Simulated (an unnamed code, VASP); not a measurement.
Al3B2As in VASP and in the unnamed code

```xyz
6
Lattice="1.7959 -6.3392 0.0000 1.7959 6.3392 0.0000 0.0000 0.0000 3.7539" Properties=species:S:1:pos:R:3 pbc="T T T"
Al    1.7959    4.1988    0.0000
Al    1.7959   -4.1988    0.0000
Al    0.0000    0.0000    1.8769
B     0.8979    3.1696    1.8769
B     0.8979   -3.1696    1.8769
As    1.7959    0.0000    0.0000
```

Change from the starting cell: species swapped into the LaNi3Rh2 type (Cmmm, No. 65).

Alike in both runs: functional PBE; k mesh 4 × 4 × 4; occupations gaussian, width 0.1 eV; no spin polarisation.

The unnamed code relaxed the structure, and its values are those at the end. VASP's run is a single point on that final structure, the one shown.

|  | VASP | unnamed code |
| --- | --- | --- |
| version | VASP 6.6.1 | unnamed code |
| potentials or method | VASP PAW PBE potentials, release 64 (Al, B, As) | scalar-relativistic, plane waves, PAW |
| plane-wave cutoff (eV) | 520 | 420 |
| valence electrons in the cell | 20 | 30 |

```csv
,VASP,unnamed code,unnamed code less VASP
gap on the k mesh at the Fermi level (eV),none,none,-
pressure (GPa),0.1,0.0,-0.07
```

A gap of «none» marks a metal or a gap that the smearing closes. With one functional, cell and mesh, what is left measures potentials, basis and numerics. VASP's potentials hold 20 valence electrons a cell and the unnamed code's 30, so a difference there can come from the potentials and not from the codes.

The k mesh is coarse, so the values compare programs but aren't converged.

Cost of the runs:

|  | VASP | unnamed code |
| --- | --- | --- |
| wall time | not given | 73 s |
| run on | 1 core | 1 thread |
| processor | Intel Xeon 6975P-C (Granite Rapids) | Arm Neoverse V1 |
| launch command | `mpirun -np 1 vasp_std > vasp.out` | `dft run input.yaml --threads 1 --pin off --max-ram 2560MiB --backend cpu --events-out ev --progress --plain --runs-dir out` |

Each run was timed once on a host shared with other jobs, which can slow it. The unnamed code's time covers its whole relaxation, of 21 steps. The unnamed code was a development build.
